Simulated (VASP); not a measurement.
# SnPbO2 (P1) in VASP: single point with PBE

Aim: the single point of SnPbO2 with PBE.

Everything below comes from runs of VASP 6.6.1. Logs are shortened: lines on timing, memory, paths and dates and some standing lists are left out, and cuts for length are marked.

## (1) The cell of the first run

The typed cell holds 8 atoms: a = 5.216 Å, b = 5.668 Å, c = 6.044 Å, α = 97.65°, β = 90.42°, γ = 90.00°.

## (2) Single point, PBE

INCAR reads:

```
SYSTEM = SnPbO2
  PREC = Accurate
  ENCUT = 520
  EDIFF = 1E-6
  ISMEAR = 0
  SIGMA = 0.1
  LREAL = .FALSE.
  LASPH = .TRUE.
  NELM = 60
  ALGO = Normal
  ISIF = 2
  LWAVE = .FALSE.
  LCHARG = .FALSE.
  GGA = PE
  NBANDS = 50
```

KPOINTS reads:

```
Automatic mesh
0
G
  4 4 2
  0 0 0
```

POSCAR reads:

```
SnPbO2
1.0
    0.0005521442     -5.2155588449      0.0151387305
   -5.6682236615     -0.0007612409      0.0156412078
    0.7881807079      0.0270375927     -5.9928003244
Sn Pb O
2 2 4
Direct
    0.6893862710      1.0017621132      0.7870503710
    0.1929260361     -0.0017191936      0.2129104690
    0.7025078890      0.5536871627      0.2250324641
    0.1988709557      0.4463036452      0.7750127022
    0.7921950274      0.3617997402      0.8738670151
    0.8156649044      0.9063745106      0.0979903428
    0.3141130972      0.0935679558      0.9020601554
    0.2943358191      0.6382240659      0.1260764803
```

Potentials or basis: VASP PAW PBE potentials, release 64 (Sn_d, Pb_d, O).

The run is started by

```sh
$ cat potpaw_PBE.64/Sn_d/POTCAR potpaw_PBE.64/Pb_d/POTCAR potpaw_PBE.64/O/POTCAR > POTCAR
$ mpirun -np 1 vasp_std > vasp.out
```

OUTCAR:

```text
SYSTEM = SnPbO2
   PREC = Accurate
   ENCUT = 520
   EDIFF = 1E-6
   ISMEAR = 0
   LREAL = .FALSE.
   LASPH = .TRUE.
   NELM = 60
   ISIF = 2
   GGA = PE

 ion  position               nearest neighbor table
   1  0.689  0.002  0.787-   5 2.11   7 2.12   6 2.12   4 3.60   2 3.67   2 3.67   4 3.67   3 3.82
                             3 3.91
   2  0.193  0.998  0.213-   8 2.11   6 2.12   7 2.12   3 3.60   1 3.67   1 3.67   3 3.67   4 3.82
                             4 3.90
   3  0.703  0.554  0.225-   8 2.28   5 2.30   6 2.31   2 3.60   2 3.67   4 3.76   4 3.76   1 3.82
                             1 3.91
   4  0.199  0.446  0.775-   5 2.28   8 2.30   7 2.31   1 3.60   1 3.67   3 3.76   3 3.76   2 3.82
                             2 3.90
   5  0.792  0.362  0.874-   1 2.11   4 2.28   3 2.30
   6  0.816  0.906  0.098-   2 2.12   1 2.12   3 2.31
   7  0.314  0.094  0.902-   1 2.12   2 2.12   4 2.31
   8  0.294  0.638  0.126-   2 2.11   3 2.28   4 2.30

  LATTYP: Found a triclinic cell.
 ALAT       =     6.0444698351
 B/A-ratio  =     0.9377572306
 C/A-ratio  =     0.8628682064
 COS(alpha) =     0.0000364442
 COS(beta)  =     0.0073370743
 COS(gamma) =     0.1331329550

  Lattice vectors:

 A1 = (  -0.7881807079,  -0.0270375927,   5.9928003244)
 A2 = (  -5.6682236615,  -0.0007612409,   0.0156412078)
 A3 = (   0.0005521442,  -5.2155588449,   0.0151387305)

Analysis of symmetry for initial positions (statically):
=====================================================================
 Subroutine PRICEL returns:
 Original cell was already a primitive cell.

 Routine SETGRP: Setting up the symmetry group for a
 triclinic supercell.

 Subroutine GETGRP returns: Found  1 space group operations
 (whereof  1 operations were pure point group operations)
 out of a pool of  2 trial point group operations.

The static configuration has the point symmetry C_1 .

Analysis of symmetry for dynamics (positions and initial velocities):
=====================================================================
 Subroutine PRICEL returns:
 Original cell was already a primitive cell.

 Routine SETGRP: Setting up the symmetry group for a
 triclinic supercell.

 Subroutine GETGRP returns: Found  1 space group operations
 (whereof  1 operations were pure point group operations)
 out of a pool of  2 trial point group operations.

The dynamic configuration has the point symmetry C_1 .

 Subroutine INISYM returns: Found  1 space group operations
 (whereof  1 operations are pure point group operations),
 and found     1 'primitive' translations

----------------------------------------------------------------------------------------

                                     Primitive cell

  volume of cell :     177.0983

  direct lattice vectors                    reciprocal lattice vectors
     0.000552144 -5.215558845  0.015138730     0.000023372 -0.191736507 -0.000861980
    -5.668223661 -0.000761241  0.015641208    -0.176486155 -0.000086059 -0.023212071
     0.788180708  0.027037593 -5.992800324    -0.000460570 -0.000484580 -0.166929659

  length of vectors
     5.215580845  5.668245293  6.044469835     0.191738446  0.178006097  0.166930998

  position of ions in fractional coordinates (direct lattice)
     0.689386271  0.001762113  0.787050371
     0.192926036  0.998280806  0.212910469
     0.702507889  0.553687163  0.225032464
     0.198870956  0.446303645  0.775012702
     0.792195027  0.361799740  0.873867015
     0.815664904  0.906374511  0.097990343
     0.314113097  0.093567956  0.902060155
     0.294335819  0.638224066  0.126076480

  ion indices of the primitive-cell ions
   primitive index   ion index
                 1           1
                 2           2
                 3           3
                 4           4
                 5           5
                 6           6
                 7           7
                 8           8

----------------------------------------------------------------------------------------

 KPOINTS: Automatic mesh

Automatic generation of k-mesh.
 Grid dimensions read from file:
 generate k-points for:    4    4    2

 Generating k-lattice:

  Cartesian coordinates                     Fractional coordinates (reciprocal lattice)
     0.000005843 -0.047934127 -0.000215495     0.250000000 -0.000000000  0.000000000
    -0.044121539 -0.000021515 -0.005803018     0.000000000  0.250000000  0.000000000
    -0.000230285 -0.000242290 -0.083464829    -0.000000000 -0.000000000  0.500000000

  Length of vectors
     0.047934612  0.044501524  0.083465499

  Shift w.r.t. Gamma in fractional coordinates (k-lattice)
     0.000000000  0.000000000  0.000000000

 Subroutine IBZKPT returns following result:
 ===========================================

 Found     20 irreducible k-points:

 Following reciprocal coordinates:
            Coordinates               Weight
  0.000000  0.000000  0.000000      1.000000
  0.250000  0.000000 -0.000000      2.000000
  0.500000  0.000000 -0.000000      1.000000
  0.000000  0.250000 -0.000000      2.000000
  0.250000  0.250000 -0.000000      2.000000
  0.500000  0.250000 -0.000000      2.000000
[... 12 lines left out ...]
  0.250000  0.500000  0.500000      2.000000
  0.500000  0.500000  0.500000      1.000000
   k-points           NKPTS =     20   k-points in BZ     NKDIM =     20   number of bands    NBANDS=     50
   number of dos      NEDOS =    301   number of ions     NIONS =      8
   total plane-waves  NPLWV =  80640
   dimension x,y,z NGX =    40 NGY =   42 NGZ =   48
   dimension x,y,z NGXF=    80 NGYF=   84 NGZF=   96
   ions per type =               2   2   4
   NGX,Y,Z   is equivalent  to a cutoff of  12.75, 12.32, 13.20 a.u.
   NGXF,Y,Z  is equivalent  to a cutoff of  25.50, 24.64, 26.40 a.u.
 SYSTEM =  SnPbO2
   PREC   = accura    normal or accurate (medium, high low for compatibility)
   ISTART =      0    job   : 0-new  1-cont  2-samecut
   ICHARG =      2    charge: 1-file 2-atom 10-const
   ISPIN  =      1    spin polarized calculation?
   LNONCOLLINEAR =      F non collinear calculations
   LSORBIT =      F    spin-orbit coupling
   LASPH  =      T    aspherical Exc in radial PAW
   ENCUT  =  520.0 eV  38.22 Ry    6.18 a.u.   9.70 10.54 11.24*2*pi/ulx,y,z
   NELM   =     60;   NELMIN=  2; NELMDL= -5     # of ELM steps
   EDIFF  = 0.1E-05   stopping-criterion for ELM
   LREAL  =      F    real-space projection
   EDIFFG = 0.1E-04   stopping-criterion for IOM
   NSW    =      0    number of steps for IOM
   IBRION =     -1    ionic relax: 0-MD 1-quasi-New 2-CG
   NFREE  =      0    steps in history (QN), initial steepest desc. (CG)
   ISIF   =      2    stress and relaxation
   ISYM   =      2    0-nonsym 1-usesym 2-fastsym
   POTIM  = 0.5000    time-step for ionic-motion
   TEBEG  =    0.0;   TEEND  =   0.0 temperature during run
   PSTRESS=    0.0 pullay stress
   NELECT =      80.0000    total number of electrons
   NUPDOWN=      -1.0000    fix difference up-down
   EMIN   =  10.00;   EMAX   =-10.00  energy-range for DOS
   EFERMI =   0.00;   METHOD = LEGACY
   ISMEAR =     0;   SIGMA  =   0.10  broadening in eV -4-tet -1-fermi 0-gaus
   EFERMI_NEDOS =   21; number of points for ismear=-14 and -15
   IALGO  =     38    algorithm
   IMIX   =      4    mixing-type and parameters
     AMIX     =   0.40;   BMIX     =  1.00
     AMIX_MAG =   1.60;   BMIX_MAG =  1.00
  volume/ion in A,a.u.               =      22.14       149.39
  Fermi-wavevector in a.u.,A,eV,Ry     =   1.256127  2.373735 21.468005  1.577854
  Thomas-Fermi vector in A             =   2.389850
   LORBIT       =      0    0 simple, 1 ext, 2 COOP (PROOUT), +10 PAW based schemes
   GGA     = PE    functional components
   LHFCALC =     F    Hartree Fock is set to
   AEXX    =    0.0000 exact exchange contribution
   IVDW    =     0    specifies the selected vdW correction
   LEPSILON=     F    determine dielectric tensor
   LRPA    =     F    only Hartree local field effects (RPA)
 non-spin polarized calculation
 Gauss-broadening in eV      SIGMA  =   0.10
  energy-cutoff  :      520.00
  volume of cell :      177.10
 maximum number of plane-waves:      4793
 NGX is ok and might be reduce to    40
   NGX = 19   NGY = 21   NGZ = 23

 number of electron      80.0000000 magnetization

 Free energy of the ion-electron system (eV)
  ---------------------------------------------------
  ext. energy  EPLUGINS =         0.00000000
  ---------------------------------------------------
  free energy    TOTEN  =       -44.29319702 eV

  energy without entropy =      -44.29319702  energy(sigma->0) =      -44.29319702

 E-fermi :   4.3780     XC(G=0):  -9.1252

 val. band max:        3.9579071705   @ k =   0.0000   0.0000   0.0000
 cond. band min:       5.7599481128   @ k =   0.5000   0.5000   0.5000
 fundamental gap:      1.8020409423
 Fermi energy:         4.3780007949

 k-point     1 :       0.0000    0.0000    0.0000
  band No.  band energies     occupation
      1     -16.8423      2.00000
      2     -16.7350      2.00000
      3     -16.6069      2.00000
      4     -16.4810      2.00000
      5     -16.4421      2.00000
      6     -16.4144      2.00000
[... 42 lines left out ...]
     49      10.3003      0.00000
     50      10.4447      0.00000

 k-point     2 :       0.2500    0.0000   -0.0000
  band No.  band energies     occupation
      1     -16.8166      2.00000
      2     -16.7402      2.00000
      3     -16.5987      2.00000
      4     -16.5070      2.00000
      5     -16.4365      2.00000
      6     -16.4173      2.00000
[... 42 lines left out ...]
     49       9.6791      0.00000
     50      10.1221      0.00000

 k-point     3 :       0.5000    0.0000   -0.0000
  band No.  band energies     occupation
      1     -16.7674      2.00000
      2     -16.7668      2.00000
      3     -16.5645      2.00000
      4     -16.5644      2.00000
      5     -16.4252      2.00000
      6     -16.4248      2.00000
[... 890 lines left out ...]
     49      10.3570      0.00000
     50      10.7084      0.00000

 k-point    20 :       0.5000    0.5000    0.5000
  band No.  band energies     occupation
      1     -16.7690      2.00000
      2     -16.7687      2.00000
      3     -16.5611      2.00000
      4     -16.5609      2.00000
      5     -16.4270      2.00000
      6     -16.4263      2.00000
[... 42 lines left out ...]
     49      10.7667      0.00000
     50      10.7962      0.00000

------------------------ aborting loop because EDIFF is reached ----------------------------------------

  FORCE on cell =-STRESS in cart. coord.  units (eV):
  Direction    XX          YY          ZZ          XY          YZ          ZX
  --------------------------------------------------------------------------------------
  -------------------------------------------------------------------------------------
  Total        0.1280787      0.3415117      0.0522995      0.0020839      0.0162293      0.0577763
  in kB        1.1587054      3.0895973      0.4731443      0.0188522      0.1468235      0.5226919
  external PRESSURE =       1.5738157 kB  Pullay stress =       0.0000000 kB

 VOLUME and BASIS-vectors are now :
 -----------------------------------------------------------------------------
  energy-cutoff  :      520.00
  volume of cell :      177.10
      direct lattice vectors                 reciprocal lattice vectors
     0.000552144 -5.215558845  0.015138730     0.000023372 -0.191736507 -0.000861980
    -5.668223661 -0.000761241  0.015641208    -0.176486155 -0.000086059 -0.023212071
     0.788180708  0.027037593 -5.992800324    -0.000460570 -0.000484580 -0.166929659

 POSITION                                       TOTAL-FORCE (eV/Angst)
 -----------------------------------------------------------------------------------
      0.61073     -3.57426     -4.70617         0.031647     -0.012672      0.054824
     -5.49056     -1.00122     -1.25739        -0.030142     -0.013158     -0.053819
     -2.96067     -3.65831     -1.32928         0.009732     -0.009461     -0.021086
     -1.91879     -1.01661     -4.63450        -0.010959     -0.010982      0.020694
     -1.36156     -4.10839     -5.21926        -0.018885      0.003474     -0.002798
     -5.05985     -4.25219     -0.56071         0.008782      0.019983     -0.009054
      0.18080     -1.61396     -5.39965        -0.009567      0.018575      0.008175
     -3.51806     -1.53220     -0.74111         0.019391      0.004239      0.003064
 -----------------------------------------------------------------------------------
    total drift:                                0.000206     -0.000682     -0.000302

  FREE ENERGIE OF THE ION-ELECTRON SYSTEM (eV)
  ---------------------------------------------------
  free  energy   TOTEN  =       -44.2931970167 eV

  energy  without entropy=      -44.2931970167  energy(sigma->0) =      -44.29319702
```

It took 88 s on 1 thread of AMD EPYC 9R45 (Zen 5), shared host; peak memory 0.32 GiB.

Results:

```yaml
Free_energy: -44.2932 eV
Pressure: 0.2 GPa
Largest_force: 0.065 eV/Å
Band_gap_on_the_k_mesh: 1.80 eV (least direct gap 2.34 eV)
```

Forces on the atoms (eV/Å):
```
Sn   0.032 -0.013  0.055
Sn  -0.030 -0.013 -0.054
Pb   0.010 -0.009 -0.021
Pb  -0.011 -0.011  0.021
O   -0.019  0.003 -0.003
O    0.009  0.020 -0.009
O   -0.010  0.019  0.008
O    0.019  0.004  0.003
```

Levels at points of the mesh, in eV from the valence-band top:
| k point | band 37 | band 38 | band 39 | band 40 | band 41 | band 42 | band 43 | band 44 |
| --- | --- | --- | --- | --- | --- | --- | --- | --- |
| (0.00, 0.00, 0.00) | -1.66 | -1.14 | -1.06 | 0.00 | 2.69 | 2.89 | 2.99 | 4.06 |
| (0.50, 0.00, 0.00) | -1.89 | -1.89 | -0.63 | -0.62 | 3.04 | 3.06 | 3.91 | 3.92 |
| (0.00, 0.50, 0.00) | -1.72 | -1.70 | -1.20 | -0.30 | 3.53 | 3.65 | 3.79 | 3.99 |
| (0.50, 0.50, 0.00) | -1.91 | -1.89 | -1.35 | -1.32 | 2.44 | 2.48 | 3.21 | 3.23 |
| (0.00, 0.00, 0.50) | -1.50 | -1.17 | -1.02 | -0.47 | 2.81 | 2.91 | 3.25 | 3.88 |
| (0.50, 0.00, 0.50) | -1.43 | -1.41 | -0.89 | -0.86 | 2.64 | 2.66 | 3.29 | 3.31 |
| (0.00, 0.50, 0.50) | -1.68 | -1.57 | -0.75 | -0.55 | 2.74 | 3.13 | 3.21 | 3.41 |
| (0.50, 0.50, 0.50) | -1.66 | -1.65 | -0.57 | -0.54 | 1.80 | 1.82 | 2.31 | 2.35 |

Caveat: the k points lie up to 0.52 Å⁻¹ apart; spin-orbit coupling is left out, which moves the levels of the heavy elements.
